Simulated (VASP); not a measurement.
# PrScO (P4/mmm) in VASP: a series of runs

Runs on PrScO. Level: PBE. Tasks: relaxation of cell and atoms, single point, relaxation of shape and atoms at fixed volume.

Everything below comes from runs of VASP 6.6.1. Logs are shortened: lines on timing, memory, paths and dates and some standing lists are left out, and cuts for length are marked.

### 1 The cell of the first run

Symmetry: P4/mmm, No. 123, tetragonal system. Conventional cell: a = 3.722 Å, b = 3.722 Å, c = 4.235 Å, α = 90.00°, β = 90.00°, γ = 90.00°. Within 3.5 Å of Pr (site symmetry 4/mmm) lie 4 O at 2.63 Å and 8 Sc at 3.38 Å. Within 2.8 Å of Sc (site symmetry 4/mmm) lie 2 O at 2.12 Å. Within 2.8 Å of O (site symmetry 4/mmm) lie 2 Sc at 2.12 Å and 4 Pr at 2.63 Å.

The cell was generated, and may not be a known phase.

### 2 Relaxation of cell and atoms, PBE

File INCAR:

```
SYSTEM = PrScO
PREC = Accurate ; ENCUT = 600
EDIFF = 1E-7 ; ISMEAR = 0
SIGMA = 0.1 ; LREAL = .False.
LASPH = .True. ; NELM = 200
ALGO = Normal ; ISIF = 3
LWAVE = .False. ; LCHARG = .False.
GGA = PE ; IBRION = 2
NSW = 100 ; EDIFFG = -0.01
GGA_COMPAT = .False. ; NELMIN = 4
LMAXMIX = 6
```

File KPOINTS:

```
Automatic mesh
0
Gamma
  10 10 8
  0 0 0
```

File POSCAR:

```
PrScO
1.0
    3.7216236070      0.0000000000      0.0000000000
    0.0000000000      3.7216236070      0.0000000000
    0.0000000000      0.0000000000      4.2347039562
Pr Sc O
1 1 1
Direct
    0.5000000000      0.5000000000      0.5000000000
    0.0000000000      0.0000000000      0.0000000000
    0.0000000000      0.0000000000      0.5000000000
```

Potentials or basis: VASP PAW PBE potentials, release 64 (Pr_3, Sc_sv, O), 4f in core.

On the command line:

```
> cat potpaw_PBE.64/Pr_3/POTCAR potpaw_PBE.64/Sc_sv/POTCAR potpaw_PBE.64/O/POTCAR > POTCAR
> mpirun -np 1 vasp_std > vasp.out
```

OUTCAR:

```text
SYSTEM = PrScO
   PREC = Accurate
   ENCUT = 600
   EDIFF = 1E-7
   ISMEAR = 0
   LREAL = .False.
   LASPH = .True.
   NELM = 200
   ISIF = 3
   GGA = PE
   IBRION = 2
   NSW = 100
   EDIFFG = -0.01
   NELMIN = 4

 ion  position               nearest neighbor table
   1  0.500  0.500  0.500-   3 2.63   3 2.63   3 2.63   3 2.63   2 3.38   2 3.38   2 3.38   2 3.38
                             2 3.38   2 3.38   2 3.38   2 3.38
   2  0.000  0.000  0.000-   3 2.12   3 2.12   1 3.38   1 3.38   1 3.38   1 3.38   1 3.38   1 3.38
                             1 3.38   1 3.38
   3  0.000  0.000  0.500-   2 2.12   2 2.12   1 2.63   1 2.63   1 2.63   1 2.63

  LATTYP: Found a simple tetragonal cell.
 ALAT       =     3.7216236070
 C/A-ratio  =     1.1378646535

  Lattice vectors:

 A1 = (   3.7216236070,   0.0000000000,   0.0000000000)
 A2 = (   0.0000000000,   3.7216236070,   0.0000000000)
 A3 = (   0.0000000000,   0.0000000000,   4.2347039562)

Analysis of symmetry for initial positions (statically):
=====================================================================
 Subroutine PRICEL returns:
 Original cell was already a primitive cell.

 Routine SETGRP: Setting up the symmetry group for a
 simple tetragonal supercell.

 Subroutine GETGRP returns: Found 16 space group operations
 (whereof 16 operations were pure point group operations)
 out of a pool of 16 trial point group operations.

The static configuration has the point symmetry D_4h.

Analysis of symmetry for dynamics (positions and initial velocities):
=====================================================================
 Subroutine PRICEL returns:
 Original cell was already a primitive cell.

 Routine SETGRP: Setting up the symmetry group for a
 simple tetragonal supercell.

 Subroutine GETGRP returns: Found 16 space group operations
 (whereof 16 operations were pure point group operations)
 out of a pool of 16 trial point group operations.

The dynamic configuration has the point symmetry D_4h.

 Subroutine INISYM returns: Found 16 space group operations
 (whereof 16 operations are pure point group operations),
 and found     1 'primitive' translations

----------------------------------------------------------------------------------------

                                     Primitive cell

  volume of cell :      58.6527

  direct lattice vectors                    reciprocal lattice vectors
     3.721623607  0.000000000  0.000000000     0.268699929  0.000000000  0.000000000
     0.000000000  3.721623607  0.000000000     0.000000000  0.268699929  0.000000000
     0.000000000  0.000000000  4.234703956     0.000000000  0.000000000  0.236144016

  length of vectors
     3.721623607  3.721623607  4.234703956     0.268699929  0.268699929  0.236144016

  position of ions in fractional coordinates (direct lattice)
     0.500000000  0.500000000  0.500000000
     0.000000000  0.000000000  0.000000000
     0.000000000  0.000000000  0.500000000

  ion indices of the primitive-cell ions
   primitive index   ion index
                 1           1
                 2           2
                 3           3

----------------------------------------------------------------------------------------

 KPOINTS: Automatic mesh

Automatic generation of k-mesh.
 Grid dimensions read from file:
 generate k-points for:   10   10    8

 Generating k-lattice:

  Cartesian coordinates                     Fractional coordinates (reciprocal lattice)
     0.026869993  0.000000000  0.000000000     0.100000000  0.000000000  0.000000000
     0.000000000  0.026869993  0.000000000     0.000000000  0.100000000  0.000000000
     0.000000000  0.000000000  0.029518002     0.000000000  0.000000000  0.125000000

  Length of vectors
     0.026869993  0.026869993  0.029518002

  Shift w.r.t. Gamma in fractional coordinates (k-lattice)
     0.000000000  0.000000000  0.000000000

 Subroutine IBZKPT returns following result:
 ===========================================

 Found    105 irreducible k-points:

 Following reciprocal coordinates:
            Coordinates               Weight
  0.000000  0.000000  0.000000      1.000000
  0.100000  0.000000  0.000000      4.000000
  0.200000  0.000000  0.000000      4.000000
  0.300000  0.000000  0.000000      4.000000
  0.400000  0.000000  0.000000      4.000000
  0.500000  0.000000  0.000000      2.000000
[... 16 lines left out ...]
  0.100000  0.000000  0.125000      8.000000
  0.200000  0.000000  0.125000      8.000000
 [... further k-points ...]
   k-points           NKPTS =    105   k-points in BZ     NKDIM =    105   number of bands    NBANDS=     18
   number of dos      NEDOS =    301   number of ions     NIONS =      3
   total plane-waves  NPLWV =  32400
   dimension x,y,z NGX =    30 NGY =   30 NGZ =   36
   dimension x,y,z NGXF=    60 NGYF=   60 NGZF=   72
   ions per type =               1   1   1
   NGX,Y,Z   is equivalent  to a cutoff of  13.40, 13.40, 14.13 a.u.
   NGXF,Y,Z  is equivalent  to a cutoff of  26.80, 26.80, 28.27 a.u.
 SYSTEM =  PrScO
   PREC   = accura    normal or accurate (medium, high low for compatibility)
   ISTART =      0    job   : 0-new  1-cont  2-samecut
   ICHARG =      2    charge: 1-file 2-atom 10-const
   ISPIN  =      1    spin polarized calculation?
   LNONCOLLINEAR =      F non collinear calculations
   LSORBIT =      F    spin-orbit coupling
   LASPH  =      T    aspherical Exc in radial PAW
   ENCUT  =  600.0 eV  44.10 Ry    6.64 a.u.   7.43  7.43  8.46*2*pi/ulx,y,z
   NELM   =    200;   NELMIN=  4; NELMDL= -5     # of ELM steps
   EDIFF  = 0.1E-06   stopping-criterion for ELM
   LREAL  =      F    real-space projection
   EDIFFG = -.1E-01   stopping-criterion for IOM
   NSW    =    100    number of steps for IOM
   IBRION =      2    ionic relax: 0-MD 1-quasi-New 2-CG
   NFREE  =      1    steps in history (QN), initial steepest desc. (CG)
   ISIF   =      3    stress and relaxation
   ISYM   =      2    0-nonsym 1-usesym 2-fastsym
   POTIM  = 0.5000    time-step for ionic-motion
   TEBEG  =    0.0;   TEEND  =   0.0 temperature during run
   PSTRESS=    0.0 pullay stress
   NELECT =      28.0000    total number of electrons
   NUPDOWN=      -1.0000    fix difference up-down
   EMIN   =  10.00;   EMAX   =-10.00  energy-range for DOS
   EFERMI =   0.00;   METHOD = LEGACY
   ISMEAR =     0;   SIGMA  =   0.10  broadening in eV -4-tet -1-fermi 0-gaus
   EFERMI_NEDOS =   21; number of points for ismear=-14 and -15
   IALGO  =     38    algorithm
   IMIX   =      4    mixing-type and parameters
     AMIX     =   0.40;   BMIX     =  1.00
     AMIX_MAG =   1.60;   BMIX_MAG =  1.00
  volume/ion in A,a.u.               =      19.55       131.94
  Fermi-wavevector in a.u.,A,eV,Ry     =   1.279474  2.417856 22.273474  1.637054
  Thomas-Fermi vector in A             =   2.411958
   LORBIT       =      0    0 simple, 1 ext, 2 COOP (PROOUT), +10 PAW based schemes
   GGA     = PE    functional components
   LHFCALC =     F    Hartree Fock is set to
   AEXX    =    0.0000 exact exchange contribution
   IVDW    =     0    specifies the selected vdW correction
   LEPSILON=     F    determine dielectric tensor
   LRPA    =     F    only Hartree local field effects (RPA)
 conjugate gradient relaxation of ions
 non-spin polarized calculation
 Gauss-broadening in eV      SIGMA  =   0.10
  energy-cutoff  :      600.00
  volume of cell :       58.65
 maximum number of plane-waves:      1989
 NGX is ok and might be reduce to    30

--------------------------------------- Ionic step        1  -------------------------------------------

 number of electron      27.9999998 magnetization

 Free energy of the ion-electron system (eV)
  ---------------------------------------------------
  ext. energy  EPLUGINS =         0.00000000
  ---------------------------------------------------
  free energy    TOTEN  =       -21.88100200 eV

  energy without entropy =      -21.87576806  energy(sigma->0) =      -21.87838503

------------------------ aborting loop because EDIFF is reached ----------------------------------------

  FORCE on cell =-STRESS in cart. coord.  units (eV):
  Direction    XX          YY          ZZ          XY          YZ          ZX
  --------------------------------------------------------------------------------------
  -------------------------------------------------------------------------------------
  Total       -0.1218989     -0.1218989     -0.0039115      0.0000000     -0.0000000      0.0000000
  in kB       -3.3298338     -3.3298338     -0.1068491      0.0000000     -0.0000000      0.0000000
  external PRESSURE =      -2.2555055 kB  Pullay stress =       0.0000000 kB
[... 96 lines left out ...]
  energy  without entropy=      -21.8758867986  energy(sigma->0) =      -21.87855458

--------------------------------------- Ionic step        4  -------------------------------------------

 number of electron      27.9999997 magnetization

 Free energy of the ion-electron system (eV)
  ---------------------------------------------------
  ext. energy  EPLUGINS =         0.00000000
  ---------------------------------------------------
  free energy    TOTEN  =       -21.88125122 eV

  energy without entropy =      -21.87582793  energy(sigma->0) =      -21.87853957

 E-fermi :   4.9097     XC(G=0): -10.5451

 val. band max:        4.8735491747   @ k =   0.5000   0.2000   0.3750
 cond. band min:       4.9286506507   @ k =   0.1000   0.1000   0.5000
 fundamental gap:      0.0551014760
 Fermi energy:         4.9097053906

 k-point     1 :       0.0000    0.0000    0.0000
  band No.  band energies     occupation
      1     -44.6774      2.00000
      2     -31.4134      2.00000
      3     -23.4067      2.00000
      4     -23.2985      2.00000
      5     -23.2985      2.00000
      6     -14.6346      2.00000
[... 10 lines left out ...]
     17       6.7506      0.00000
     18       6.8484      0.00000
[... 466 lines left out ...]
      2     -31.3940      2.00000
      3     -23.4225      2.00000
      4     -23.3169      2.00000
      5     -23.2956      2.00000
      6     -15.0415      2.00000
[... 10 lines left out ...]
     17       6.8775      0.00000
     18       7.1189      0.00000

 [... further k-points ...]
[... 5 lines left out ...]
  --------------------------------------------------------------------------------------
  -------------------------------------------------------------------------------------
  Total        0.0007666      0.0007666     -0.0205862      0.0000000     -0.0000000      0.0000000
  in kB        0.0210083      0.0210083     -0.5641599      0.0000000     -0.0000000      0.0000000
  external PRESSURE =      -0.1740478 kB  Pullay stress =       0.0000000 kB
[... 18 lines left out ...]
  FREE ENERGIE OF THE ION-ELECTRON SYSTEM (eV)
  ---------------------------------------------------
  free  energy   TOTEN  =       -21.8812512191 eV

  energy  without entropy=      -21.8758279280  energy(sigma->0) =      -21.87853957

 reached required accuracy - stopping structural energy minimisation
```

It took 4.2 min on 1 thread of Intel Xeon Platinum 8488C (Sapphire Rapids), shared host; peak memory 0.3 GiB.

What came out:

```
Free energy                           : -21.8813 eV
Relaxed volume                        : 19.49 Å³/atom
Relaxed cell                          : a = 3.714 Å, b = 3.714 Å, c = 4.239 Å, α = 90.00°, β = 90.00°, γ = 90.00°
Space group after relaxing (to 0.1 Å) : P4/mmm (No. 123)
Energy gained by relaxing             : 0.1 meV/atom
Ionic steps                           : 4
Pressure after relaxing               : 0.0 GPa
Band gap on the k mesh                : zero (bands 14 and 15 overlap by 1.41 eV)
```

The path:
```csv
step,energy change (eV),largest force (eV/Å),pressure (GPa),volume (Å³)
1,0.0000,0.0000,-0.23,58.65
2,-0.0002,0.0000,0.09,58.42
3,-0.0002,0.0000,0.07,58.44
4,-0.0002,0.0000,-0.02,58.46
```

Final structure:
```xyz
3
Lattice="3.7136 0.0000 0.0000 0.0000 3.7136 0.0000 0.0000 0.0000 4.2393" Properties=species:S:1:pos:R:3 pbc="T T T"
Pr    1.8568    1.8568    2.1197
Sc    0.0000    0.0000    0.0000
O     0.0000    3.7136    2.1197
```

Caveat: spin-orbit coupling is left out, which moves the levels of the heavy elements; the 4f electrons are frozen in the core, so they carry no moment and show no levels; the run has no spin polarisation. With open d or f shells a metallic result of PBE can be an artefact of self-interaction; +U or a hybrid may open a gap.

### 3 Relaxation of cell and atoms, PBE

This run uses another cell than the first one, of 18.44 Å³/atom.

File INCAR:

```
PREC = Accurate
ENCUT = 600
EDIFF = 1E-7
ISMEAR = 0
SIGMA = 0.1
LREAL = F
LASPH = T
NELM = 200
ALGO = Normal
ISIF = 3
LWAVE = F
LCHARG = F
GGA = PE
IBRION = 2
NSW = 100
EDIFFG = -0.01
GGA_COMPAT = F
NELMIN = 4
LMAXMIX = 6
```

File KPOINTS:

```
regular mesh
0
Gamma
  12 12 6
```

File POSCAR:

```
PrScO
1.0
    3.1617037999      0.0000000000      0.0000000000
    0.0000000000      3.1617037999      0.0000000000
    0.0000000000      0.0000000000      5.5349828334
Pr Sc O
1 1 1
Direct
    0.0000000000      0.0000000000      0.5000000000
    0.5000000000      0.5000000000      0.0000000000
    0.0000000000      0.0000000000      0.0000000000
```

Potentials or basis: VASP PAW PBE potentials, release 64 (Pr_3, Sc_sv, O), 4f in core.

On the command line:

```
> cat potpaw_PBE.64/Pr_3/POTCAR potpaw_PBE.64/Sc_sv/POTCAR potpaw_PBE.64/O/POTCAR > POTCAR
> mpirun -np 1 vasp_std > vasp.out
```

It took 5.7 min on 1 thread of Intel Xeon Platinum 8488C (Sapphire Rapids), shared host; peak memory 0.32 GiB.

It converged, with:

```
Free energy                           : -21.4493 eV
Relaxed volume                        : 18.36 Å³/atom
Relaxed cell                          : a = 3.167 Å, b = 3.167 Å, c = 5.493 Å, α = 90.00°, β = 90.00°, γ = 90.00°
Space group after relaxing (to 0.1 Å) : P4/mmm (No. 123)
Energy gained by relaxing             : 0.3 meV/atom
Ionic steps                           : 5
Pressure after relaxing               : 0.1 GPa
Band gap on the k mesh                : zero (bands 14 and 15 overlap by 1.82 eV)
```

The path:
```tsv
step	energy change (eV)	largest force (eV/Å)	pressure (GPa)	volume (Å³)
1	0.0000	0.0000	-0.07	55.33
2	-0.0007	0.0000	-0.10	55.27
3	-0.0009	0.0000	-0.12	55.20
4	-0.0009	0.0000	-0.11	55.20
5	-0.0009	0.0000	0.08	55.08
```

Final structure:
```
CELL_PARAMETERS angstrom
3.16662 0.00000 0.00000
0.00000 3.16662 0.00000
0.00000 0.00000 5.49276
ATOMIC_POSITIONS crystal
Pr 0.00000 0.00000 0.50000
Sc 0.50000 0.50000 0.00000
O 0.00000 0.00000 0.00000
```

Levels at points of the mesh, in eV from the Fermi level:
```
           k point  band 11  band 12  band 13  band 14  band 15  band 16  band 17  band 18
(0.00, 0.00, 0.00)    -4.35    -4.35    -3.10    -1.40     0.06     0.80     1.71     1.71
(0.50, 0.00, 0.00)    -5.69    -5.03    -1.41    -0.22     0.39     1.80     2.44     2.65
(0.50, 0.50, 0.00)    -5.38    -4.33    -2.81    -1.49    -1.49     2.99     3.08     3.70
(0.00, 0.00, 0.50)    -4.40    -4.40    -2.12    -0.86    -0.65     0.02     2.18     2.18
(0.50, 0.00, 0.50)    -5.96    -5.73    -1.63    -0.40     1.99     2.30     2.42     2.66
(0.50, 0.50, 0.50)    -5.54    -5.10    -2.38     0.28     0.28     0.83     0.83     1.35
```

Caveat: spin-orbit coupling is left out, which moves the levels of the heavy elements; the 4f electrons are frozen in the core, so they carry no moment and show no levels; the run has no spin polarisation.

### 4 Single point, PBE

This run uses another cell than the first one: it holds 6 atoms, not 3.

File INCAR:

```
PREC = Accurate
ENCUT = 600
EDIFF = 1E-6
ISMEAR = 0
SIGMA = 0.2
LREAL = False
LASPH = True
NELM = 200
ALGO = Normal
ISIF = 2
LWAVE = False
LCHARG = False
GGA = PE
NBANDS = 37
GGA_COMPAT = False
LMAXMIX = 6
```

File KPOINTS:

```
Automatic mesh
0
Gamma
  6 6 4
```

File POSCAR:

```
PrScO
1.0
   -3.7187184948      0.0000000000      0.0000000000
    0.0000000000      0.0000000000     -4.2220819281
    0.0000000000     -7.4374369897      0.0000000000
Pr Sc O
2 2 2
Direct
    1.0000000000      0.5000000000      0.5000000000
    0.0000000000      0.5000000000      0.0000000000
    0.5000000000      0.0000000000      0.7500000000
    0.5000000000      0.0000000000      0.2500000000
    0.5000000000      0.5000000000      0.7500000000
    0.5000000000      0.5000000000      0.2500000000
```

On the command line:

```
> cat potpaw_PBE.64/Pr_3/POTCAR potpaw_PBE.64/Sc_sv/POTCAR potpaw_PBE.64/O/POTCAR > POTCAR
> mpirun -np 1 vasp_std > vasp.out
```

It took 4.8 min on 1 thread of Intel Xeon Platinum 8488C (Sapphire Rapids), shared host; peak memory 0.39 GiB.

Results (log left out):

```yaml
Free_energy: -43.7519 eV
Pressure: 0.4 GPa
Band_gap_on_the_k_mesh: zero (bands 28 and 29 overlap by 1.32 eV)
```

Stress tensor (GPa, compression positive):
```
-0.02  0.00  0.00
 0.00 -0.02  0.00
 0.00  0.00  1.13
```

Levels at points of the mesh, in eV from the Fermi level:
```tsv
k point	band 24	band 25	band 26	band 27	band 28	band 29	band 30	band 31	band 32	band 33
(0.00, 0.00, 0.00)	-4.38	-3.56	-1.81	-1.19	-0.49	1.00	1.00	1.10	1.71	1.81
(0.50, 0.00, 0.00)	-4.41	-1.47	-1.19	-0.83	-0.82	-0.49	1.10	1.71	1.96	1.96
(0.00, 0.50, 0.00)	-4.69	-1.86	-1.54	-0.59	0.24	0.42	1.16	1.69	1.72	2.06
(0.50, 0.50, 0.00)	-4.72	-1.86	-1.03	-1.03	0.42	0.48	1.16	1.72	2.51	2.51
(0.00, 0.00, 0.50)	-4.60	-2.65	-2.65	-0.74	-0.74	0.91	0.91	1.38	1.38	1.87
(0.50, 0.00, 0.50)	-4.59	-1.32	-1.32	-0.06	-0.06	0.01	0.01	0.43	0.43	1.99
(0.00, 0.50, 0.50)	-5.32	-1.59	-1.59	0.21	0.21	0.78	0.78	0.90	0.90	2.32
(0.50, 0.50, 0.50)	-5.31	-1.48	-1.48	-0.38	-0.38	0.76	0.76	2.09	2.09	2.77
```

Caveat: spin-orbit coupling is left out, which moves the levels of the heavy elements; the 4f electrons are frozen in the core, so they carry no moment and show no levels; the run has no spin polarisation. With open d or f shells a metallic result of PBE can be an artefact of self-interaction; +U or a hybrid may open a gap.

(Part 1 of 2 ends here.)

The gap in the log of VASP goes by the Fermi energy; the results here count the filled bands.